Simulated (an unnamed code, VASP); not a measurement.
Two plane-wave programs on Os

File INCAR:

```
PREC = Accurate
ENCUT = 520
EDIFF = 1E-7
ISMEAR = -1
SIGMA = 0.1
LREAL = F
LASPH = T
NELM = 60
ALGO = Normal
ISIF = 2
LWAVE = F
LCHARG = F
NBANDS = 10
```

Contents of KPOINTS:

```
regular mesh
0
Gamma
  14 14 14
```

POSCAR

```
Os
1.0
    2.4830584033      0.0000000000      0.0000000000
    0.0000000000      2.4830584033      0.0000000000
    0.0000000000      0.0000000000      2.4830584033
Os
1
Direct
    0.0000000000      0.0000000000      0.0000000000
```

Input for the unnamed code:

```yaml
crystal:
  lattice:
    - [2.4830584033, 0.0, 0.0]
    - [0.0, 2.4830584033, 0.0]
    - [0.0, 0.0, 2.4830584033]
  atoms:
    - { symbol: Os, position: [0.0, 0.0, 0.0] }
hamiltonian:
  xc: lda
  pseudopotentials:
    kind: paw
    paw:
      Os: "pseudopotentials/Os.paw"
basis:
  ecutwfc: 420
  fft_grid_basis: typed
kpoints:
  mp_grid: { grid: [14, 14, 14], shift: [0, 0, 0] }
magnetization:
  spin_polarized: false
scf:
  occupations: { method: fermi_dirac, width: 0.1 }
  lower_state_search: "off"
output:
  stress: true
```

Alike in both runs: task single point; functional LDA; k mesh 14 × 14 × 14; occupations fermi-dirac, width 0.1 eV; no spin polarisation.

|  | VASP | unnamed code |
| --- | --- | --- |
| version | VASP 6.6.1 | unnamed code |
| potentials or method | VASP PAW LDA potentials, release 64 (Os), cutoff 520 eV | plane waves (420 eV) with PAW, scalar-relativistic |
| valence electrons in the cell | 8 | 16 |

|  | VASP | unnamed code | unnamed code less VASP |
| --- | --- | --- | --- |
| pressure (GPa) | 14.6 | 14.4 | -0.20 |

LDA's correlation is that of Perdew and Zunger in VASP and of Perdew and Wang (1992) in the unnamed code. VASP's potentials hold 8 valence electrons a cell and the unnamed code's 16, so a difference there can come from the potentials and not from the codes.

Spin-orbit coupling is off throughout.

How long it took:

- unnamed code: 0.75 s of wall time on 2 threads of an Intel Xeon Platinum 8488C (Sapphire Rapids).

Each time is that of a single run on a host shared with other jobs, which can slow it. A time includes anything else that the run computed. The unnamed code was a development build. These times show the scale of the cost.
